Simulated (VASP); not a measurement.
# C (Fd-3m) in VASP: single point with PBE

Aim: the single point of C with PBE.

Everything below comes from runs of VASP 6.6.1. Logs are shortened: lines on timing, memory, paths and dates and some standing lists are left out, and cuts for length are marked.

**1. The cell of the first run**

Symmetry: Fd-3m, No. 227, cubic system. The conventional cell has a = 3.572 Å, b = 3.572 Å, c = 3.572 Å, α = 90.00°, β = 90.00°, γ = 90.00°. C (site symmetry -43m) has 4 C at 1.55 Å within 2.1 Å.

**2. Single point, PBE**

Input file INCAR:

```
SYSTEM = C
PREC = Accurate
ENCUT = 600
EDIFF = 1E-6
ISMEAR = 0
SIGMA = 0.01
LREAL = .False.
LASPH = .True.
NELM = 120
ALGO = Normal
ISIF = 2
LWAVE = .False.
LCHARG = .False.
GGA = PE
NBANDS = 26
GGA_COMPAT = .False.
```

Input file KPOINTS:

```
Automatic mesh
0
Gamma
  6 6 6
  0 0 0
```

Input file POSCAR:

```
C
1.0
    3.5716976264      0.0000000000      0.0000000000
    0.0000000000      3.5716976264      0.0000000000
    0.0000000000      0.0000000000      3.5716976264
C
8
Direct
    0.0000000000      0.0000000000      0.0000000000
    0.0000000000      0.5000000000      0.5000000000
    0.5000000000      0.0000000000      0.5000000000
    0.5000000000      0.5000000000      0.0000000000
    0.2500000000      0.2500000000      0.2500000000
    0.2500000000      0.7500000000      0.7500000000
    0.7500000000      0.2500000000      0.7500000000
    0.7500000000      0.7500000000      0.2500000000
```

Potentials or basis: VASP PAW PBE potentials, release 64 (C).

Started as:

```sh
> cat potpaw_PBE.64/C/POTCAR > POTCAR
> mpirun -np 1 vasp_std > vasp.out
```

OUTCAR:

```text
SYSTEM = C
   PREC = Accurate
   ENCUT = 600
   EDIFF = 1E-6
   ISMEAR = 0
   LREAL = .False.
   LASPH = .True.
   NELM = 120
   ISIF = 2
   GGA = PE

 ion  position               nearest neighbor table
   1  0.000  0.000  0.000-   5 1.55   6 1.55   7 1.55   8 1.55
   2  0.000  0.500  0.500-   5 1.55   6 1.55   7 1.55   8 1.55
   3  0.500  0.000  0.500-   5 1.55   6 1.55   7 1.55   8 1.55
   4  0.500  0.500  0.000-   5 1.55   6 1.55   7 1.55   8 1.55
   5  0.250  0.250  0.250-   1 1.55   2 1.55   3 1.55   4 1.55
   6  0.250  0.750  0.750-   1 1.55   2 1.55   3 1.55   4 1.55
   7  0.750  0.250  0.750-   1 1.55   2 1.55   3 1.55   4 1.55
   8  0.750  0.750  0.250-   1 1.55   2 1.55   3 1.55   4 1.55

  LATTYP: Found a simple cubic cell.
 ALAT       =     3.5716976264

  Lattice vectors:

 A1 = (   3.5716976264,   0.0000000000,   0.0000000000)
 A2 = (   0.0000000000,   3.5716976264,   0.0000000000)
 A3 = (   0.0000000000,   0.0000000000,   3.5716976264)

Analysis of symmetry for initial positions (statically):
=====================================================================
 Subroutine PRICEL returns following result:

  LATTYP: Found a face centered cubic cell.
 ALAT       =     3.5716976264

  Lattice vectors:

 A1 = (   1.7858488132,  -1.7858488132,   0.0000000000)
 A2 = (   1.7858488132,   0.0000000000,   1.7858488132)
 A3 = (   0.0000000000,  -1.7858488132,   1.7858488132)

   4 primitive cells build up your supercell.

 Routine SETGRP: Setting up the symmetry group for a
 simple cubic supercell.

 Subroutine GETGRP returns: Found 48 space group operations
 (whereof 24 operations were pure point group operations)
 out of a pool of 48 trial point group operations.

The static configuration has the point symmetry T_d .
 The point group associated with its full space group is O_h .

Analysis of symmetry for dynamics (positions and initial velocities):
=====================================================================
 Subroutine PRICEL returns following result:

  LATTYP: Found a face centered cubic cell.
 ALAT       =     3.5716976264

  Lattice vectors:

 A1 = (   1.7858488132,  -1.7858488132,   0.0000000000)
 A2 = (   1.7858488132,   0.0000000000,   1.7858488132)
 A3 = (   0.0000000000,  -1.7858488132,   1.7858488132)

   4 primitive cells build up your supercell.

 Routine SETGRP: Setting up the symmetry group for a
 simple cubic supercell.

 Subroutine GETGRP returns: Found 48 space group operations
 (whereof 24 operations were pure point group operations)
 out of a pool of 48 trial point group operations.

The dynamic configuration has the point symmetry T_d .
 The point group associated with its full space group is O_h .

 Subroutine INISYM returns: Found 48 space group operations
 (whereof 24 operations are pure point group operations),
 and found     4 'primitive' translations

----------------------------------------------------------------------------------------

                                     Primitive cell

  volume of cell :      11.3911

  direct lattice vectors                    reciprocal lattice vectors
     1.785848813 -1.785848813  0.000000000     0.279978908 -0.279978908 -0.279978908
     1.785848813  0.000000000  1.785848813     0.279978908  0.279978908  0.279978908
     0.000000000 -1.785848813  1.785848813    -0.279978908 -0.279978908  0.279978908

  length of vectors
     2.525571612  2.525571612  2.525571612     0.484937693  0.484937693  0.484937693

  position of ions in fractional coordinates (direct lattice)
     0.000000000  0.000000000  0.000000000
     0.750000000  0.750000000  0.750000000

  ion indices of the primitive-cell ions
   primitive index   ion index
                 1           1
                 2           5

----------------------------------------------------------------------------------------

 KPOINTS: Automatic mesh

Automatic generation of k-mesh.
 Grid dimensions read from file:
 generate k-points for:    6    6    6

 Generating k-lattice:

  Cartesian coordinates                     Fractional coordinates (reciprocal lattice)
     0.046663151  0.000000000  0.000000000     0.166666667  0.000000000  0.000000000
     0.000000000  0.046663151  0.000000000     0.000000000  0.166666667  0.000000000
     0.000000000  0.000000000  0.046663151     0.000000000  0.000000000  0.166666667

  Length of vectors
     0.046663151  0.046663151  0.046663151

  Shift w.r.t. Gamma in fractional coordinates (k-lattice)
     0.000000000  0.000000000  0.000000000

 Subroutine IBZKPT returns following result:
 ===========================================

 Found     20 irreducible k-points:

 Following reciprocal coordinates:
            Coordinates               Weight
  0.000000  0.000000  0.000000      1.000000
  0.166667  0.000000  0.000000      6.000000
  0.333333  0.000000  0.000000      6.000000
  0.500000  0.000000  0.000000      3.000000
  0.166667  0.166667  0.000000     12.000000
  0.333333  0.166667  0.000000     24.000000
[... 12 lines left out ...]
  0.500000  0.500000  0.333333      6.000000
  0.500000  0.500000  0.500000      1.000000
   k-points           NKPTS =     20   k-points in BZ     NKDIM =     20   number of bands    NBANDS=     26
   number of dos      NEDOS =    301   number of ions     NIONS =      8
   total plane-waves  NPLWV =  27000
   dimension x,y,z NGX =    30 NGY =   30 NGZ =   30
   dimension x,y,z NGXF=    60 NGYF=   60 NGZF=   60
   ions per type =               8
   NGX,Y,Z   is equivalent  to a cutoff of  13.96, 13.96, 13.96 a.u.
   NGXF,Y,Z  is equivalent  to a cutoff of  27.93, 27.93, 27.93 a.u.
 SYSTEM =  C
   PREC   = accura    normal or accurate (medium, high low for compatibility)
   ISTART =      0    job   : 0-new  1-cont  2-samecut
   ICHARG =      2    charge: 1-file 2-atom 10-const
   ISPIN  =      1    spin polarized calculation?
   LNONCOLLINEAR =      F non collinear calculations
   LSORBIT =      F    spin-orbit coupling
   LASPH  =      T    aspherical Exc in radial PAW
   ENCUT  =  600.0 eV  44.10 Ry    6.64 a.u.   7.13  7.13  7.13*2*pi/ulx,y,z
   NELM   =    120;   NELMIN=  2; NELMDL= -5     # of ELM steps
   EDIFF  = 0.1E-05   stopping-criterion for ELM
   LREAL  =      F    real-space projection
   EDIFFG = 0.1E-04   stopping-criterion for IOM
   NSW    =      0    number of steps for IOM
   IBRION =     -1    ionic relax: 0-MD 1-quasi-New 2-CG
   NFREE  =      0    steps in history (QN), initial steepest desc. (CG)
   ISIF   =      2    stress and relaxation
   ISYM   =      2    0-nonsym 1-usesym 2-fastsym
   POTIM  = 0.5000    time-step for ionic-motion
   TEBEG  =    0.0;   TEEND  =   0.0 temperature during run
   PSTRESS=    0.0 pullay stress
   NELECT =      32.0000    total number of electrons
   NUPDOWN=      -1.0000    fix difference up-down
   EMIN   =  10.00;   EMAX   =-10.00  energy-range for DOS
   EFERMI =   0.00;   METHOD = LEGACY
   ISMEAR =     0;   SIGMA  =   0.01  broadening in eV -4-tet -1-fermi 0-gaus
   EFERMI_NEDOS =   21; number of points for ismear=-14 and -15
   IALGO  =     38    algorithm
   IMIX   =      4    mixing-type and parameters
     AMIX     =   0.40;   BMIX     =  1.00
     AMIX_MAG =   1.60;   BMIX_MAG =  1.00
  volume/ion in A,a.u.               =       5.70        38.44
  Fermi-wavevector in a.u.,A,eV,Ry     =   1.455180  2.749892 28.811013  2.117550
  Thomas-Fermi vector in A             =   2.572245
   LORBIT       =      0    0 simple, 1 ext, 2 COOP (PROOUT), +10 PAW based schemes
   GGA     = PE    functional components
   LHFCALC =     F    Hartree Fock is set to
   AEXX    =    0.0000 exact exchange contribution
   IVDW    =     0    specifies the selected vdW correction
   LEPSILON=     F    determine dielectric tensor
   LRPA    =     F    only Hartree local field effects (RPA)
 non-spin polarized calculation
 Gauss-broadening in eV      SIGMA  =   0.01
  energy-cutoff  :      600.00
  volume of cell :       45.56
 maximum number of plane-waves:      1568
 NGX is ok and might be reduce to    30

 number of electron      31.9999991 magnetization

 Free energy of the ion-electron system (eV)
  ---------------------------------------------------
  ext. energy  EPLUGINS =         0.00000000
  ---------------------------------------------------
  free energy    TOTEN  =       -72.76177964 eV

  energy without entropy =      -72.76177964  energy(sigma->0) =      -72.76177964

 E-fermi :   9.7208     XC(G=0): -13.2298

 val. band max:        9.6683444043   @ k =   0.0000   0.0000   0.0000
 cond. band min:      13.8123599732   @ k =   0.3333   0.0000   0.0000
 fundamental gap:      4.1440155690
 Fermi energy:         9.7208362789

 k-point     1 :       0.0000    0.0000    0.0000
  band No.  band energies     occupation
      1     -11.7522      2.00000
      2      -3.0666      2.00000
      3      -3.0666      2.00000
      4      -3.0666      2.00000
      5      -3.0666      2.00000
      6      -3.0666      2.00000
[... 18 lines left out ...]
     25      15.2471      0.00000
     26      22.9043      0.00000

 k-point     2 :       0.1667    0.0000    0.0000
  band No.  band energies     occupation
      1     -11.4968      2.00000
      2      -5.5835      2.00000
      3      -2.9084      2.00000
      4      -2.9084      2.00000
      5      -2.9084      2.00000
      6      -2.9084      2.00000
[... 18 lines left out ...]
     25      16.3721      0.00000
     26      23.0298      0.00000

 k-point     3 :       0.3333    0.0000    0.0000
  band No.  band energies     occupation
      1     -10.7334      2.00000
      2      -7.7438      2.00000
      3      -2.5269      2.00000
      4      -2.5269      2.00000
      5      -2.5269      2.00000
      6      -2.5269      2.00000
[... 18 lines left out ...]
     25      18.6652      0.00000
     26      22.3067      0.00000

 k-point     4 :       0.5000    0.0000    0.0000
  band No.  band energies     occupation
      1      -9.4746      2.00000
      2      -9.4746      2.00000
      3      -2.2823      2.00000
      4      -2.2823      2.00000
      5      -2.2823      2.00000
      6      -2.2823      2.00000
[... 18 lines left out ...]
     25      21.2167      0.00000
     26      21.2169      0.00000

 k-point     5 :       0.1667    0.1667    0.0000
  band No.  band energies     occupation
      1     -11.2418      2.00000
      2      -5.3701      2.00000
      3      -5.3701      2.00000
      4      -2.9746      2.00000
      5      -2.6079      2.00000
      6      -0.3095      2.00000
[... 18 lines left out ...]
     25      17.5487      0.00000
     26      23.2467      0.00000

 k-point     6 :       0.3333    0.1667    0.0000
  band No.  band energies     occupation
      1     -10.4811      2.00000
      2      -7.5074      2.00000
      3      -4.7613      2.00000
      4      -3.1723      2.00000
      5      -1.9999      2.00000
      6      -0.5194      2.00000
[... 311 lines left out ...]
 k-point    17 :       0.3333    0.3333    0.3333
  band No.  band energies     occupation
      1      -8.7459      2.00000
      2      -6.0199      2.00000
      3      -6.0199      2.00000
      4      -6.0199      2.00000
      5      -2.3068      2.00000
      6      -2.3068      2.00000
[... 18 lines left out ...]
     25      20.3603      0.00000
     26      20.8411      0.00000

 k-point    18 :       0.5000    0.3333    0.3333
  band No.  band energies     occupation
      1      -7.5558      2.00000
      2      -7.5558      2.00000
      3      -5.5504      2.00000
      4      -5.5504      2.00000
      5      -3.1970      2.00000
      6      -3.1970      2.00000
[... 18 lines left out ...]
     25      19.0397      0.00000
     26      19.0397      0.00000

 k-point    19 :       0.5000    0.5000    0.3333
  band No.  band energies     occupation
      1      -6.4891      2.00000
      2      -6.4891      2.00000
      3      -6.4891      2.00000
      4      -6.4891      2.00000
      5      -2.7253      2.00000
      6      -2.7253      2.00000
[... 18 lines left out ...]
     25      19.0839      0.00000
     26      19.0839      0.00000

 k-point    20 :       0.5000    0.5000    0.5000
  band No.  band energies     occupation
      1      -6.0016      2.00000
      2      -6.0016      2.00000
      3      -6.0016      2.00000
      4      -6.0016      2.00000
      5      -3.6590      2.00000
      6      -3.6590      2.00000
[... 18 lines left out ...]
     25      18.4595      0.00000
     26      18.4595      0.00000

------------------------ aborting loop because EDIFF is reached ----------------------------------------

  FORCE on cell =-STRESS in cart. coord.  units (eV):
  Direction    XX          YY          ZZ          XY          YZ          ZX
  --------------------------------------------------------------------------------------
  -------------------------------------------------------------------------------------
  Total       -0.0125597     -0.0125597     -0.0125597     -0.0000000     -0.0000000     -0.0000000
  in kB       -0.4416384     -0.4416384     -0.4416384     -0.0000000     -0.0000000     -0.0000000
  external PRESSURE =      -0.4416384 kB  Pullay stress =       0.0000000 kB

 VOLUME and BASIS-vectors are now :
 -----------------------------------------------------------------------------
  energy-cutoff  :      600.00
  volume of cell :       45.56
      direct lattice vectors                 reciprocal lattice vectors
     3.571697626  0.000000000  0.000000000     0.279978908  0.000000000  0.000000000
     0.000000000  3.571697626  0.000000000     0.000000000  0.279978908  0.000000000
     0.000000000  0.000000000  3.571697626     0.000000000  0.000000000  0.279978908

 POSITION                                       TOTAL-FORCE (eV/Angst)
 -----------------------------------------------------------------------------------
      0.00000      0.00000      0.00000        -0.000000      0.000000      0.000000
      0.00000      1.78585      1.78585        -0.000000      0.000000      0.000000
      1.78585      0.00000      1.78585         0.000000     -0.000000      0.000000
      1.78585      1.78585      0.00000         0.000000     -0.000000     -0.000000
      0.89292      0.89292      0.89292        -0.000000      0.000000     -0.000000
      0.89292      2.67877      2.67877        -0.000000      0.000000      0.000000
      2.67877      0.89292      2.67877         0.000000     -0.000000     -0.000000
      2.67877      2.67877      0.89292         0.000000     -0.000000      0.000000
 -----------------------------------------------------------------------------------
    total drift:                                0.000000      0.000000      0.000000

  FREE ENERGIE OF THE ION-ELECTRON SYSTEM (eV)
  ---------------------------------------------------
  free  energy   TOTEN  =       -72.7617796438 eV

  energy  without entropy=      -72.7617796438  energy(sigma->0) =      -72.76177964
```

Wall time 42 s (1 thread of Intel Xeon 8259CL, shared host); peak memory 0.17 GiB.

What came out:

```
Free energy            : -72.7618 eV
Pressure               : 0.0 GPa
Band gap on the k mesh : 4.14 eV
```
